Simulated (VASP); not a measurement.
The system is Cu3N.

```xyz
4
Lattice="3.8288 0.0000 0.0000 0.0000 3.8288 0.0000 0.0000 0.0000 3.8288" Properties=species:S:1:pos:R:3 pbc="T T T"
Cu    1.9144    0.0000    0.0000
Cu    0.0000    1.9144    0.0000
Cu    0.0000    0.0000    1.9144
N     0.0000    0.0000    0.0000
```

* Program: VASP 6.6.1
* Task: relaxation of cell and atoms
* Functional: LDA
* Potentials or basis: VASP PAW LDA potentials, release 64 (Cu_sv_GW, N)
* Cutoff: 820 eV
* k mesh: 6 × 6 × 6
* Occupations: fermi-dirac, width 0.02 eV
* Spin: no spin polarisation

At the start: pressure -10.8 GPa; volume 14.03 Å³/atom.

How do energy, volume and symmetry change on relaxing?

Over 5 steps the energy falls by 40.7 meV/atom and the volume is 12.91 Å³/atom (-8.0 %); space group Pm-3m (No. 221, to 0.1 Å) before and after.

Step by step:
| step | energy change (eV) | largest force (eV/Å) | pressure (GPa) | volume (Å³) |
| --- | --- | --- | --- | --- |
| 1 | 0.0000 | 0.0000 | -10.77 | 56.13 |
| 2 | -0.0822 | 0.0000 | 9.60 | 48.81 |
| 3 | -0.1628 | 0.0000 | -0.36 | 51.65 |
| 4 | -0.1627 | 0.0000 | 0.19 | 51.54 |
| 5 | -0.1628 | 0.0000 | -0.06 | 51.64 |

Final structure:
```xyz
4
Lattice="3.7240 0.0000 0.0000 0.0000 3.7240 0.0000 0.0000 0.0000 3.7240" Properties=species:S:1:pos:R:3 pbc="T T T"
Cu    1.8620    0.0000    0.0000
Cu    3.7240    1.8620    0.0000
Cu    0.0000    3.7240    1.8620
N     0.0000    0.0000    0.0000
```

Time and hardware: the LDA cell relaxation behind this (4 atoms in its input) took 6.7 min (wall time) on one MPI rank of Intel Xeon Platinum 8259CL (Skylake/Cascade Lake). Launch command: `mpirun -np 1 vasp_std > vasp.out`. The host was shared, so the time is rough.
